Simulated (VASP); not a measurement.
## PtSeO: single point with r2SCAN

System: PtSeO, a slab with vacuum.

```
CELL_PARAMETERS angstrom
3.40353 0.00000 0.00000
-1.70177 2.97732 0.00000
0.00000 0.00000 29.29638
ATOMIC_POSITIONS crystal
Pt 0.99961 0.99923 0.31150
O 0.33264 0.66528 0.34383
Se 0.66774 0.33549 0.26629
```

This cell differs from its parent crystal: uniaxial x strain -1.0%.

```yaml
Program: VASP 6.6.1
Task: single point
Functional: r2SCAN
Potentials_or_basis: VASP PAW PBE potentials, release 64 (Pt, O, Se)
Cutoff: 520 eV
k_mesh: 12 × 12 × 1
Occupations: gaussian, width 0.01 eV
Spin: no spin polarisation
```

```yaml
Largest_force: 0.046 eV/Å
Band_gap_on_the_k_mesh: 0.97 eV (least direct gap 1.40 eV)
```

Forces on the atoms (eV/Å):
```
Pt   0.000  0.003 -0.004
O    0.000 -0.005  0.046
Se   0.000  0.002 -0.041
```

Levels at points of the mesh, in eV from the valence-band top:
| k point | band 7 | band 8 | band 9 | band 10 | band 11 | band 12 | band 13 | band 14 | band 15 | band 16 |
| --- | --- | --- | --- | --- | --- | --- | --- | --- | --- | --- |
| (0.00, 0.00, 0.00) | -3.07 | -1.98 | -0.83 | -0.78 | -0.45 | 3.40 | 3.42 | 4.55 | 5.34 | 5.89 |
| (0.50, 0.00, 0.00) | -2.85 | -2.79 | -2.01 | -1.88 | -1.06 | 2.37 | 2.96 | 5.64 | 7.32 | 9.24 |
| (0.00, 0.50, 0.00) | -2.87 | -2.77 | -1.97 | -1.92 | -1.07 | 2.31 | 2.99 | 5.66 | 7.41 | 9.19 |

It took 14 min on 1 thread of Intel(R) Xeon(R) 6975P-C (Granite Rapids), with other jobs on the host, peak memory 0.64 GiB.

Caveat: the cell differs from its parent crystal (uniaxial x strain -1.0%); the PAW data sets were made with another functional, which shifts forces and pressure a little; spin-orbit coupling is left out, which moves the levels of the heavy elements.
